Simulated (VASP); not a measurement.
# Ag in VASP: a series of runs

Ag is run at these levels: PBE; tasks: single point.

Everything below comes from runs of VASP 6.6.1. Logs are shortened: lines on timing, memory, paths and dates and some standing lists are left out, and cuts for length are marked.

## Step 1: The cell of the first run

The cell holds a wire or tube with vacuum around it, 9 atoms: a = 13.100 Å, b = 13.400 Å, c = 2.870 Å, α = 90.00°, β = 90.00°, γ = 90.00°.

## Step 2: Single point, PBE

The input, INCAR:

```
SYSTEM = Ag
PREC = Accurate
ENCUT = 520
EDIFF = 1E-6
ISMEAR = 0
SIGMA = 0.05
LREAL = .FALSE.
LASPH = .TRUE.
NELM = 100
ALGO = Fast
ISIF = 2
LWAVE = .FALSE.
LCHARG = .TRUE.
GGA = PE
LELF = .TRUE.
LVHAR = .TRUE.
NBANDS = 60
```

The input, KPOINTS:

```
Automatic mesh
0
G
  1 1 13
  0 0 0
```

The input, POSCAR:

```
Ag
1.0
   13.1000000000      0.0000000000      0.0000000000
    0.0000000000     13.4000000000      0.0000000000
    0.0000000000      0.0000000000      2.8702466211
Ag
9
Direct
    0.5000000000      0.5000000000      0.0000000000
    0.5000000000      0.3097066498      0.5000000000
    0.5000000000      0.6902933502      0.5000000000
    0.3053387795      0.5000000000      0.5000000000
    0.6946612205      0.5000000000      0.5000000000
    0.3158653864      0.3199765543      0.0000000000
    0.3158653864      0.6800234457      0.0000000000
    0.6841346136      0.3199765543      0.0000000000
    0.6841346136      0.6800234457      0.0000000000
```

Potentials or basis: VASP PAW PBE potentials, release 64 (Ag).

The run is started by

```bash
$ cat potpaw_PBE.64/Ag/POTCAR > POTCAR
$ mpirun -np 1 vasp_std > vasp.out
```

OUTCAR:

```text
SYSTEM = Ag
   PREC = Accurate
   ENCUT = 520
   EDIFF = 1E-6
   ISMEAR = 0
   LREAL = .FALSE.
   LASPH = .TRUE.
   NELM = 100
   ISIF = 2
   GGA = PE

 ion  position               nearest neighbor table
   1  0.500  0.500  0.000-   2 2.93   3 2.93   2 2.93   3 2.93   4 2.93   5 2.93   4 2.93   5 2.93
                             6 3.41   7 3.41   8 3.41   9 3.41
   2  0.500  0.310  0.500-   6 2.81   8 2.81   6 2.81   8 2.81   1 2.93   1 2.93   5 3.61   4 3.61

   3  0.500  0.690  0.500-   7 2.81   9 2.81   7 2.81   9 2.81   1 2.93   1 2.93   5 3.61   4 3.61

   4  0.305  0.500  0.500-   6 2.81   7 2.81   6 2.81   7 2.81   1 2.93   1 2.93   3 3.61   2 3.61

   5  0.695  0.500  0.500-   8 2.81   9 2.81   8 2.81   9 2.81   1 2.93   1 2.93   3 3.61   2 3.61

   6  0.316  0.320  0.000-   2 2.81   2 2.81   4 2.81   4 2.81   1 3.41
   7  0.316  0.680  0.000-   3 2.81   3 2.81   4 2.81   4 2.81   1 3.41
   8  0.684  0.320  0.000-   2 2.81   2 2.81   5 2.81   5 2.81   1 3.41
   9  0.684  0.680  0.000-   3 2.81   3 2.81   5 2.81   5 2.81   1 3.41

  LATTYP: Found a simple orthorhombic cell.
 ALAT       =     2.8702466211
 B/A-ratio  =     4.5640677368
 C/A-ratio  =     4.6685883720

  Lattice vectors:

 A1 = (   0.0000000000,   0.0000000000,   2.8702466211)
 A2 = (  13.1000000000,   0.0000000000,   0.0000000000)
 A3 = (   0.0000000000,  13.4000000000,   0.0000000000)

Analysis of symmetry for initial positions (statically):
=====================================================================
 Subroutine PRICEL returns:
 Original cell was already a primitive cell.

 Routine SETGRP: Setting up the symmetry group for a
 simple orthorhombic supercell.

 Subroutine GETGRP returns: Found  8 space group operations
 (whereof  8 operations were pure point group operations)
 out of a pool of  8 trial point group operations.

The static configuration has the point symmetry D_2h.

Analysis of symmetry for dynamics (positions and initial velocities):
=====================================================================
 Subroutine PRICEL returns:
 Original cell was already a primitive cell.

 Routine SETGRP: Setting up the symmetry group for a
 simple orthorhombic supercell.

 Subroutine GETGRP returns: Found  8 space group operations
 (whereof  8 operations were pure point group operations)
 out of a pool of  8 trial point group operations.

The dynamic configuration has the point symmetry D_2h.

 Subroutine INISYM returns: Found  8 space group operations
 (whereof  8 operations are pure point group operations),
 and found     1 'primitive' translations

----------------------------------------------------------------------------------------

                                     Primitive cell

  volume of cell :     503.8431

  direct lattice vectors                    reciprocal lattice vectors
    13.100000000  0.000000000  0.000000000     0.076335878  0.000000000  0.000000000
     0.000000000 13.400000000  0.000000000     0.000000000  0.074626866  0.000000000
     0.000000000  0.000000000  2.870246621     0.000000000  0.000000000  0.348402117

  length of vectors
    13.100000000 13.400000000  2.870246621     0.076335878  0.074626866  0.348402117

  position of ions in fractional coordinates (direct lattice)
     0.500000000  0.500000000  0.000000000
     0.500000000  0.309706650  0.500000000
     0.500000000  0.690293350  0.500000000
     0.305338779  0.500000000  0.500000000
     0.694661221  0.500000000  0.500000000
     0.315865386  0.319976554  0.000000000
     0.315865386  0.680023446  0.000000000
     0.684134614  0.319976554  0.000000000
     0.684134614  0.680023446  0.000000000

  ion indices of the primitive-cell ions
   primitive index   ion index
                 1           1
                 2           2
                 3           3
                 4           4
                 5           5
                 6           6
                 7           7
                 8           8
                 9           9

----------------------------------------------------------------------------------------

 KPOINTS: Automatic mesh

Automatic generation of k-mesh.
 Grid dimensions read from file:
 generate k-points for:    1    1   13

 Generating k-lattice:

  Cartesian coordinates                     Fractional coordinates (reciprocal lattice)
     0.076335878  0.000000000  0.000000000     1.000000000  0.000000000  0.000000000
     0.000000000  0.074626866  0.000000000     0.000000000  1.000000000  0.000000000
     0.000000000  0.000000000  0.026800163     0.000000000  0.000000000  0.076923077

  Length of vectors
     0.076335878  0.074626866  0.026800163

  Shift w.r.t. Gamma in fractional coordinates (k-lattice)
     0.000000000  0.000000000  0.000000000

 Subroutine IBZKPT returns following result:
 ===========================================

 Found      7 irreducible k-points:

 Following reciprocal coordinates:
            Coordinates               Weight
  0.000000  0.000000  0.000000      1.000000
  0.000000  0.000000  0.076923      2.000000
  0.000000  0.000000  0.153846      2.000000
  0.000000  0.000000  0.230769      2.000000
  0.000000  0.000000  0.307692      2.000000
  0.000000  0.000000  0.384615      2.000000
  0.000000  0.000000  0.461538      2.000000
   k-points           NKPTS =      7   k-points in BZ     NKDIM =      7   number of bands    NBANDS=     60
   number of dos      NEDOS =    301   number of ions     NIONS =      9
   total plane-waves  NPLWV = 235200
   dimension x,y,z NGX =    98 NGY =  100 NGZ =   24
   dimension x,y,z NGXF=   196 NGYF=  200 NGZF=   48
   ions per type =               9
   NGX,Y,Z   is equivalent  to a cutoff of  12.44, 12.41, 13.90 a.u.
   NGXF,Y,Z  is equivalent  to a cutoff of  24.87, 24.81, 27.80 a.u.
 SYSTEM =  Ag
   PREC   = accura    normal or accurate (medium, high low for compatibility)
   ISTART =      0    job   : 0-new  1-cont  2-samecut
   ICHARG =      2    charge: 1-file 2-atom 10-const
   ISPIN  =      1    spin polarized calculation?
   LNONCOLLINEAR =      F non collinear calculations
   LSORBIT =      F    spin-orbit coupling
   LASPH  =      T    aspherical Exc in radial PAW
   ENCUT  =  520.0 eV  38.22 Ry    6.18 a.u.  24.36 24.92  5.34*2*pi/ulx,y,z
   NELM   =    100;   NELMIN=  2; NELMDL= -5     # of ELM steps
   EDIFF  = 0.1E-05   stopping-criterion for ELM
   LREAL  =      F    real-space projection
[... 7 lines left out ...]
   TEBEG  =    0.0;   TEEND  =   0.0 temperature during run
   PSTRESS=    0.0 pullay stress
   NELECT =      99.0000    total number of electrons
   NUPDOWN=      -1.0000    fix difference up-down
   EMIN   =  10.00;   EMAX   =-10.00  energy-range for DOS
   EFERMI =   0.00;   METHOD = LEGACY
   ISMEAR =     0;   SIGMA  =   0.05  broadening in eV -4-tet -1-fermi 0-gaus
   EFERMI_NEDOS =   21; number of points for ismear=-14 and -15
   IALGO  =     68    algorithm
   IMIX   =      4    mixing-type and parameters
     AMIX     =   0.40;   BMIX     =  1.00
     AMIX_MAG =   1.60;   BMIX_MAG =  1.00
  volume/ion in A,a.u.               =      55.98       377.79
  Fermi-wavevector in a.u.,A,eV,Ry     =   0.951747  1.798541 12.324458  0.905822
  Thomas-Fermi vector in A             =   2.080246
   LORBIT       =      0    0 simple, 1 ext, 2 COOP (PROOUT), +10 PAW based schemes
   GGA     = PE    functional components
   LHFCALC =     F    Hartree Fock is set to
   AEXX    =    0.0000 exact exchange contribution
   IVDW    =     0    specifies the selected vdW correction
   LEPSILON=     F    determine dielectric tensor
   LRPA    =     F    only Hartree local field effects (RPA)
 non-spin polarized calculation
 RMM-DIIS sequential band-by-band and
 Gauss-broadening in eV      SIGMA  =   0.05
  energy-cutoff  :      520.00
  volume of cell :      503.84
 maximum number of plane-waves:     13619
 NGX is ok and might be reduce to    98

 number of electron      98.9999950 magnetization

 Free energy of the ion-electron system (eV)
  ---------------------------------------------------
  ext. energy  EPLUGINS =         0.00000000
  ---------------------------------------------------
  free energy    TOTEN  =       -20.24914546 eV

  energy without entropy =      -20.24144895  energy(sigma->0) =      -20.24529720

 E-fermi :  -0.3258     XC(G=0):  -5.1586

 val. band max:       -0.3496240832   @ k =   0.0000   0.0000   0.0000
 cond. band min:      -0.3245368579   @ k =   0.0000   0.0000   0.2308
 fundamental gap:      0.0250872253
 Fermi energy:        -0.3258132916

 k-point     1 :       0.0000    0.0000    0.0000
  band No.  band energies     occupation
      1      -6.7777      2.00000
      2      -6.2338      2.00000
      3      -6.1632      2.00000
      4      -6.1119      2.00000
      5      -6.0876      2.00000
      6      -6.0872      2.00000
[... 52 lines left out ...]
     59       3.3538      0.00000
     60       3.5244      0.00000

 k-point     2 :       0.0000    0.0000    0.0769
  band No.  band energies     occupation
      1      -6.6578      2.00000
      2      -6.1437      2.00000
      3      -6.0644      2.00000
      4      -6.0099      2.00000
      5      -5.9767      2.00000
      6      -5.9762      2.00000
[... 52 lines left out ...]
     59       3.4468      0.00000
     60       3.6185      0.00000

 k-point     3 :       0.0000    0.0000    0.1538
  band No.  band energies     occupation
      1      -6.3419      2.00000
      2      -5.9061      2.00000
      3      -5.8063      2.00000
      4      -5.7871      2.00000
      5      -5.7383      2.00000
      6      -5.7379      2.00000
[... 52 lines left out ...]
     59       3.7264      0.00000
     60       3.8992      0.00000

 k-point     4 :       0.0000    0.0000    0.2308
  band No.  band energies     occupation
      1      -6.0048      2.00000
      2      -5.6826      2.00000
      3      -5.6656      2.00000
      4      -5.6387      2.00000
      5      -5.6385      2.00000
      6      -5.5429      2.00000
[... 52 lines left out ...]
     59       4.1963      0.00000
     60       4.3727      0.00000

 k-point     5 :       0.0000    0.0000    0.3077
  band No.  band energies     occupation
      1      -5.8695      2.00000
      2      -5.7362      2.00000
      3      -5.7361      2.00000
      4      -5.7082      2.00000
      5      -5.6318      2.00000
      6      -5.5562      2.00000
[... 52 lines left out ...]
     59       4.8255      0.00000
     60       4.9391      0.00000

 k-point     6 :       0.0000    0.0000    0.3846
  band No.  band energies     occupation
      1      -5.8809      2.00000
      2      -5.8669      2.00000
      3      -5.8669      2.00000
      4      -5.8514      2.00000
      5      -5.7235      2.00000
      6      -5.7168      2.00000
[... 52 lines left out ...]
     59       4.6015      0.00000
     60       4.9985      0.00000

 k-point     7 :       0.0000    0.0000    0.4615
  band No.  band energies     occupation
      1      -5.9456      2.00000
      2      -5.9455      2.00000
      3      -5.9421      2.00000
      4      -5.9099      2.00000
      5      -5.8129      2.00000
      6      -5.8109      2.00000
[... 52 lines left out ...]
     59       4.5986      0.00000
     60       5.4320      0.00000

------------------------ aborting loop because EDIFF is reached ----------------------------------------

  FORCE on cell =-STRESS in cart. coord.  units (eV):
  Direction    XX          YY          ZZ          XY          YZ          ZX
  --------------------------------------------------------------------------------------
  -------------------------------------------------------------------------------------
  Total       -0.2805267     -0.2761818     -0.1306814      0.0000000      0.0000000     -0.0000000
  in kB       -0.8920507     -0.8782343     -0.4155554      0.0000000      0.0000000     -0.0000000
  external PRESSURE =      -0.7286135 kB  Pullay stress =       0.0000000 kB

 VOLUME and BASIS-vectors are now :
 -----------------------------------------------------------------------------
  energy-cutoff  :      520.00
  volume of cell :      503.84
      direct lattice vectors                 reciprocal lattice vectors
    13.100000000  0.000000000  0.000000000     0.076335878  0.000000000  0.000000000
     0.000000000 13.400000000  0.000000000     0.000000000  0.074626866  0.000000000
     0.000000000  0.000000000  2.870246621     0.000000000  0.000000000  0.348402117

 POSITION                                       TOTAL-FORCE (eV/Angst)
 -----------------------------------------------------------------------------------
      6.55000      6.70000      0.00000         0.000000      0.000000      0.000000
      6.55000      4.15007      1.43512         0.000000      0.003603      0.000000
      6.55000      9.24993      1.43512         0.000000     -0.003603      0.000000
      3.99994      6.70000      1.43512         0.001595      0.000000      0.000000
      9.10006      6.70000      1.43512        -0.001595      0.000000      0.000000
      4.13784      4.28769      0.00000         0.005240      0.007058      0.000000
      4.13784      9.11231      0.00000         0.005240     -0.007058     -0.000000
      8.96216      4.28769      0.00000        -0.005240      0.007058      0.000000
      8.96216      9.11231      0.00000        -0.005240     -0.007058     -0.000000
 -----------------------------------------------------------------------------------
    total drift:                                0.000000     -0.000000      0.000000

  FREE ENERGIE OF THE ION-ELECTRON SYSTEM (eV)
  ---------------------------------------------------
  free  energy   TOTEN  =       -20.2491454606 eV

  energy  without entropy=      -20.2414489492  energy(sigma->0) =      -20.24529720
```

Wall time 6.2 min (1 thread of Oxide Virtual Turin-like, shared host); peak memory 0.54 GiB.

What came out:

```
Free energy            : -20.2491 eV
Largest force          : 0.009 eV/Å
Band gap on the k mesh : zero (an odd number of electrons rules out a gap without spin polarisation)
```

Forces in eV/Å, atoms in the order of the input:
```
Ag   0.000  0.000  0.000
Ag   0.000  0.004  0.000
Ag   0.000 -0.004  0.000
Ag   0.002  0.000  0.000
Ag  -0.002  0.000  0.000
Ag   0.005  0.007  0.000
Ag   0.005 -0.007  0.000
Ag  -0.005  0.007  0.000
Ag  -0.005 -0.007  0.000
```

## Step 3: Single point, PBE

This run uses another cell than the first one.

INCAR is that of step 2.

The input, KPOINTS:

```
regular mesh
0
G
  1 1 13
  0 0 0
```

The input, POSCAR:

```
Ag
1.0
   13.1000000000      0.0000000000      0.0000000000
    0.0000000000     13.4000000000      0.0000000000
    0.0000000000      0.0000000000      4.1471786766
Ag
9
Direct
    0.5000000000      0.5000000000      0.0000000000
    0.5000000000      0.3452545270      0.5000000000
    0.5000000000      0.6547454730      0.5000000000
    0.3417107375      0.5000000000      0.5000000000
    0.6582892625      0.5000000000      0.5000000000
    0.3417107375      0.3452545270      0.0000000000
    0.3417107375      0.6547454730      0.0000000000
    0.6582892625      0.3452545270      0.0000000000
    0.6582892625      0.6547454730      0.0000000000
```

Potentials or basis: VASP PAW PBE potentials, release 64 (Ag).

The run is started by

```bash
$ cat potpaw_PBE.64/Ag/POTCAR > POTCAR
$ mpirun -np 1 vasp_std > vasp.out
```

It took 9.2 min on 1 thread of Oxide Virtual Turin-like, shared host; peak memory 0.66 GiB.

It converged, with:

- Free energy: -18.7708 eV
- Largest force: 0.500 eV/Å
- Band gap on the k mesh: zero (an odd number of electrons rules out a gap without spin polarisation)

Forces in eV/Å, atoms in the order of the input:
```
Ag   0.000  0.000  0.000
Ag   0.000  0.130  0.000
Ag   0.000 -0.130  0.000
Ag   0.129  0.000  0.000
Ag  -0.129  0.000  0.000
Ag   0.353  0.354  0.000
Ag   0.353 -0.354  0.000
Ag  -0.353  0.354  0.000
Ag  -0.353 -0.354  0.000
```

Levels at points of the mesh, in eV from the Fermi level:
| k point | band 45 | band 46 | band 47 | band 48 | band 49 | band 50 | band 51 | band 52 | band 53 | band 54 |
| --- | --- | --- | --- | --- | --- | --- | --- | --- | --- | --- |
| (0.00, 0.00, 0.00) | -2.90 | -2.78 | -2.73 | -2.73 | -1.03 | -0.14 | -0.06 | 1.55 | 1.56 | 2.11 |

The gap in the log of VASP goes by the Fermi energy; the results here count the filled bands.